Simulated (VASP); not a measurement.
# AlAs (F-43m) in VASP: a series of runs

The runs below take AlAs through electric field gradients, with PBEsol.

All numbers are computed with VASP 6.6.1; they aren't measurements. Logs are shortened: lines on timing, memory, paths and dates and some standing lists are left out, and cuts for length are marked.

### 1 The cell of the first run

Symmetry: F-43m, No. 216, cubic system. Conventional cell: a = 5.680 Å, b = 5.680 Å, c = 5.680 Å, α = 90.00°, β = 90.00°, γ = 90.00°. Within 3.2 Å of Al (site symmetry -43m) lie 4 As at 2.46 Å. As (site symmetry -43m) has 4 Al at 2.46 Å within 3.2 Å.

### 2 Electric field gradients, PBEsol (22.90 Å³/atom)

Input file INCAR:

```
SYSTEM = AlAs
ALGO     = Normal         ! electronic algorithm
EDIFF    = 1E-8           ! SCF threshold, eV
ENCUT    = 400            ! plane-wave cutoff, eV
GGA      = PS             ! functional
GGA_COMPAT= .False.      
ISIF     = 2              ! what is computed and relaxed
ISMEAR   = -1             ! smearing method
LASPH    = .True.         ! aspherical terms in the spheres
LCHARG   = .False.        ! write CHGCAR
LEFG     = .True.       
LREAL    = .False.        ! projectors in reciprocal space
LWAVE    = .False.        ! write WAVECAR
NBANDS   = 11             ! bands
NELM     = 120            ! most SCF steps
PREC     = Accurate       ! precision mode
SIGMA    = 0.05           ! smearing width, eV
```

Input file KPOINTS:

```
k-points
0
Gamma
  11 11 11
  0 0 0
```

Input file POSCAR:

```
AlAs
1.0
    0.0000000000      2.8398033913      2.8398033913
    2.8398033913      0.0000000000      2.8398033913
    2.8398033913      2.8398033913      0.0000000000
Al As
1 1
Direct
    0.0000000000      0.0000000000      0.0000000000
    0.7500000000      0.7500000000      0.7500000000
```

Potentials or basis: VASP PAW PBE potentials, release 64 (Al, As).

Launch:

```sh
$ cat potpaw_PBE.64/Al/POTCAR potpaw_PBE.64/As/POTCAR > POTCAR
$ mpirun -np 1 vasp_std > vasp.out
```

OUTCAR:

```text
SYSTEM = AlAs
   EDIFF = 1E-8
   ENCUT = 400
   GGA = PS
   ISIF = 2
   ISMEAR = -1
   LASPH = .True.
   LREAL = .False.
   NELM = 120
   PREC = Accurate

 ion  position               nearest neighbor table
   1  0.000  0.000  0.000-   2 2.46   2 2.46   2 2.46   2 2.46
   2  0.750  0.750  0.750-   1 2.46   1 2.46   1 2.46   1 2.46

  LATTYP: Found a face centered cubic cell.
 ALAT       =     5.6796067826

  Lattice vectors:

 A1 = (   0.0000000000,   2.8398033913,   2.8398033913)
 A2 = (   2.8398033913,   0.0000000000,   2.8398033913)
 A3 = (   2.8398033913,   2.8398033913,   0.0000000000)

Analysis of symmetry for initial positions (statically):
=====================================================================
 Subroutine PRICEL returns:
 Original cell was already a primitive cell.

 Routine SETGRP: Setting up the symmetry group for a
 face centered cubic supercell.

 Subroutine GETGRP returns: Found 24 space group operations
 (whereof 24 operations were pure point group operations)
 out of a pool of 48 trial point group operations.

The static configuration has the point symmetry T_d .

Analysis of symmetry for dynamics (positions and initial velocities):
=====================================================================
 Subroutine PRICEL returns:
 Original cell was already a primitive cell.

 Routine SETGRP: Setting up the symmetry group for a
 face centered cubic supercell.

 Subroutine GETGRP returns: Found 24 space group operations
 (whereof 24 operations were pure point group operations)
 out of a pool of 48 trial point group operations.

The dynamic configuration has the point symmetry T_d .

 Subroutine INISYM returns: Found 24 space group operations
 (whereof 24 operations are pure point group operations),
 and found     1 'primitive' translations

----------------------------------------------------------------------------------------

                                     Primitive cell

  volume of cell :      45.8031

  direct lattice vectors                    reciprocal lattice vectors
     0.000000000  2.839803391  2.839803391    -0.176068527  0.176068527  0.176068527
     2.839803391  0.000000000  2.839803391     0.176068527 -0.176068527  0.176068527
     2.839803391  2.839803391  0.000000000     0.176068527  0.176068527 -0.176068527

  length of vectors
     4.016088470  4.016088470  4.016088470     0.304959634  0.304959634  0.304959634

  position of ions in fractional coordinates (direct lattice)
     0.000000000  0.000000000  0.000000000
     0.750000000  0.750000000  0.750000000

  ion indices of the primitive-cell ions
   primitive index   ion index
                 1           1
                 2           2

----------------------------------------------------------------------------------------

 KPOINTS: k-points

Automatic generation of k-mesh.
 Grid dimensions read from file:
 generate k-points for:   11   11   11

 Generating k-lattice:

  Cartesian coordinates                     Fractional coordinates (reciprocal lattice)
    -0.016006230  0.016006230  0.016006230     0.090909091  0.000000000  0.000000000
     0.016006230 -0.016006230  0.016006230     0.000000000  0.090909091  0.000000000
     0.016006230  0.016006230 -0.016006230     0.000000000  0.000000000  0.090909091

  Length of vectors
     0.027723603  0.027723603  0.027723603

  Shift w.r.t. Gamma in fractional coordinates (k-lattice)
     0.000000000  0.000000000  0.000000000

 Subroutine IBZKPT returns following result:
 ===========================================

 Found     56 irreducible k-points:

 Following reciprocal coordinates:
            Coordinates               Weight
  0.000000  0.000000  0.000000      1.000000
  0.090909  0.000000  0.000000      8.000000
  0.181818  0.000000  0.000000      8.000000
  0.272727  0.000000  0.000000      8.000000
  0.363636  0.000000  0.000000      8.000000
  0.454545  0.000000  0.000000      8.000000
[... 16 lines left out ...]
 -0.272727  0.181818  0.000000     24.000000
 -0.181818  0.181818  0.000000     12.000000
 [... further k-points ...]
   k-points           NKPTS =     56   k-points in BZ     NKDIM =     56   number of bands    NBANDS=     11
   number of dos      NEDOS =    301   number of ions     NIONS =      2
   total plane-waves  NPLWV =  21952
   dimension x,y,z NGX =    28 NGY =   28 NGZ =   28
   dimension x,y,z NGXF=    56 NGYF=   56 NGZF=   56
   ions per type =               1   1
   NGX,Y,Z   is equivalent  to a cutoff of  11.59, 11.59, 11.59 a.u.
   NGXF,Y,Z  is equivalent  to a cutoff of  23.18, 23.18, 23.18 a.u.
 SYSTEM =  AlAs
   PREC   = accura    normal or accurate (medium, high low for compatibility)
   ISTART =      0    job   : 0-new  1-cont  2-samecut
   ICHARG =      2    charge: 1-file 2-atom 10-const
   ISPIN  =      1    spin polarized calculation?
   LNONCOLLINEAR =      F non collinear calculations
   LSORBIT =      F    spin-orbit coupling
   LASPH  =      T    aspherical Exc in radial PAW
   ENCUT  =  400.0 eV  29.40 Ry    5.42 a.u.   6.55  6.55  6.55*2*pi/ulx,y,z
   NELM   =    120;   NELMIN=  2; NELMDL= -5     # of ELM steps
   EDIFF  = 0.1E-07   stopping-criterion for ELM
   LREAL  =      F    real-space projection
   EDIFFG = 0.1E-06   stopping-criterion for IOM
   NSW    =      0    number of steps for IOM
   IBRION =     -1    ionic relax: 0-MD 1-quasi-New 2-CG
   NFREE  =      0    steps in history (QN), initial steepest desc. (CG)
   ISIF   =      2    stress and relaxation
   ISYM   =      2    0-nonsym 1-usesym 2-fastsym
   POTIM  = 0.5000    time-step for ionic-motion
   TEBEG  =    0.0;   TEEND  =   0.0 temperature during run
   PSTRESS=    0.0 pullay stress
   NELECT =       8.0000    total number of electrons
   NUPDOWN=      -1.0000    fix difference up-down
   EMIN   =  10.00;   EMAX   =-10.00  energy-range for DOS
   EFERMI =   0.00;   METHOD = LEGACY
   ISMEAR =    -1;   SIGMA  =   0.05  broadening in eV -4-tet -1-fermi 0-gaus
   EFERMI_NEDOS =   21; number of points for ismear=-14 and -15
   IALGO  =     38    algorithm
   IMIX   =      4    mixing-type and parameters
     AMIX     =   0.40;   BMIX     =  1.00
     AMIX_MAG =   1.60;   BMIX_MAG =  1.00
  volume/ion in A,a.u.               =      22.90       154.55
  Fermi-wavevector in a.u.,A,eV,Ry     =   0.915110  1.729307 11.393872  0.837426
  Thomas-Fermi vector in A             =   2.039814
   LORBIT       =      0    0 simple, 1 ext, 2 COOP (PROOUT), +10 PAW based schemes
   GGA     = PS    functional components
   LHFCALC =     F    Hartree Fock is set to
   AEXX    =    0.0000 exact exchange contribution
   IVDW    =     0    specifies the selected vdW correction
   LEPSILON=     F    determine dielectric tensor
   LRPA    =     F    only Hartree local field effects (RPA)
 non-spin polarized calculation
  energy-cutoff  :      400.00
  volume of cell :       45.80
 maximum number of plane-waves:       869
 NGX is ok and might be reduce to    28
   NGX = 13   NGY = 13   NGZ = 13

 number of electron       7.9999999 magnetization

 Free energy of the ion-electron system (eV)
  ---------------------------------------------------
  ext. energy  EPLUGINS =         0.00000000
  ---------------------------------------------------
  free energy    TOTEN  =       -10.06585949 eV

  energy without entropy =      -10.06585948  energy(sigma->0) =      -10.06585949

 E-fermi :   4.4167     XC(G=0):  -9.1578

 val. band max:        3.7170615884   @ k =   0.0000   0.0000   0.0000
 cond. band min:       5.1001400422   @ k =   0.4545   0.4545   0.0000
 fundamental gap:      1.3830784538
 Fermi energy:         4.4166745041

 k-point     1 :       0.0000    0.0000    0.0000
  band No.  band energies     occupation
      1      -8.1145      2.00000
      2       3.7171      2.00000
      3       3.7171      2.00000
      4       3.7171      2.00000
      5       5.6196      0.00000
      6       7.9640      0.00000
      7       7.9640      0.00000
      8       7.9640      0.00000
      9      12.3742      0.00000
     10      12.6891      0.00000
     11      12.6891      0.00000

 k-point     2 :       0.0909    0.0000    0.0000
  band No.  band energies     occupation
      1      -8.0338      2.00000
      2       2.8070      2.00000
      3       3.6276      2.00000
      4       3.6276      2.00000
      5       6.2213      0.00000
      6       8.1007      0.00000
      7       8.1242      0.00000
      8       8.1242      0.00000
      9      12.2754      0.00000
     10      12.2754      0.00000
     11      12.8171      0.00000
[... 295 lines left out ...]
 k-point    24 :      -0.1818    0.1818    0.0000
  band No.  band energies     occupation
      1      -7.3257      2.00000
      2       0.1275      2.00000
      3       1.8045      2.00000
      4       3.2972      2.00000
      5       7.3411      0.00000
      6       8.5229      0.00000
      7       8.7903      0.00000
      8       9.5280      0.00000
      9      10.8971      0.00000
     10      13.5667      0.00000
     11      15.1998      0.00000

 [... further k-points ...]
[... 5 lines left out ...]
  --------------------------------------------------------------------------------------
  -------------------------------------------------------------------------------------
  Total        0.0185882      0.0185882      0.0185882     -0.0000000      0.0000000      0.0000000
  in kB        0.6502085      0.6502085      0.6502085     -0.0000000      0.0000000      0.0000000
  external PRESSURE =       0.6502085 kB  Pullay stress =       0.0000000 kB

 VOLUME and BASIS-vectors are now :
 -----------------------------------------------------------------------------
  energy-cutoff  :      400.00
  volume of cell :       45.80
      direct lattice vectors                 reciprocal lattice vectors
     0.000000000  2.839803391  2.839803391    -0.176068527  0.176068527  0.176068527
     2.839803391  0.000000000  2.839803391     0.176068527 -0.176068527  0.176068527
     2.839803391  2.839803391  0.000000000     0.176068527  0.176068527 -0.176068527

 POSITION                                       TOTAL-FORCE (eV/Angst)
 -----------------------------------------------------------------------------------
      0.00000      0.00000      0.00000        -0.000000      0.000000     -0.000000
      4.25971      4.25971      4.25971         0.000000     -0.000000      0.000000
 -----------------------------------------------------------------------------------
    total drift:                               -0.000000     -0.000000     -0.000000

  FREE ENERGIE OF THE ION-ELECTRON SYSTEM (eV)
  ---------------------------------------------------
  free  energy   TOTEN  =       -10.0658594944 eV

  energy  without entropy=      -10.0658594775  energy(sigma->0) =      -10.06585949

 Electric field gradients (V/A^2)
---------------------------------------------------------------------
 ion       V_xx      V_yy      V_zz      V_xy      V_xz      V_yz
---------------------------------------------------------------------
   1      -0.000     0.000     0.000    -0.000    -0.000    -0.000
   2       0.000     0.000    -0.000    -0.000    -0.000    -0.000
---------------------------------------------------------------------

 Electric field gradients after diagonalization (V/A^2)
 (convention: |V_zz| > |V_xx| > |V_yy|)
----------------------------------------------------------------------
 ion       V_xx      V_yy      V_zz     asymmetry (V_yy - V_xx)/ V_zz
----------------------------------------------------------------------
   1       0.000     0.000    -0.000       0.000
   2       0.000     0.000    -0.001       0.000
----------------------------------------------------------------------

           NMR quadrupolar parameters

 Cq : quadrupolar parameter    Cq=e*Q*V_zz/h
 eta: asymmetry parameters     (V_yy - V_xx)/ V_zz
 Q  : nuclear electric quadrupole moment in mb (millibarn)
----------------------------------------------------------------------
 ion       Cq(MHz)       eta       Q (mb)
----------------------------------------------------------------------
   1      -0.000       0.000       1.000
   2      -0.000       0.000       1.000
----------------------------------------------------------------------
```

It took 19 s on 1 thread of AMD EPYC 7R43 (Zen 3), shared host; peak memory 0.13 GiB.

Results:

```yaml
Free_energy: -10.0659 eV
Pressure: 0.1 GPa
Band_gap_on_the_k_mesh: 1.38 eV (least direct gap 1.90 eV)
Largest_electric_field_gradient_by_atom: under 0.05 V/Å² on every atom
```

Levels at points of the mesh, in eV from the valence-band top:
| k point | band 2 | band 3 | band 4 | band 5 | band 6 | band 7 |
| --- | --- | --- | --- | --- | --- | --- |
| (0.00, 0.00, 0.00) | 0.00 | 0.00 | 0.00 | 1.90 | 4.25 | 4.25 |

Caveat: the PAW data sets were made with another functional, which shifts forces and pressure a little; an odd mesh through Γ misses points on the zone boundary, where band edges can lie.

(Part 1 of 2 ends here.)
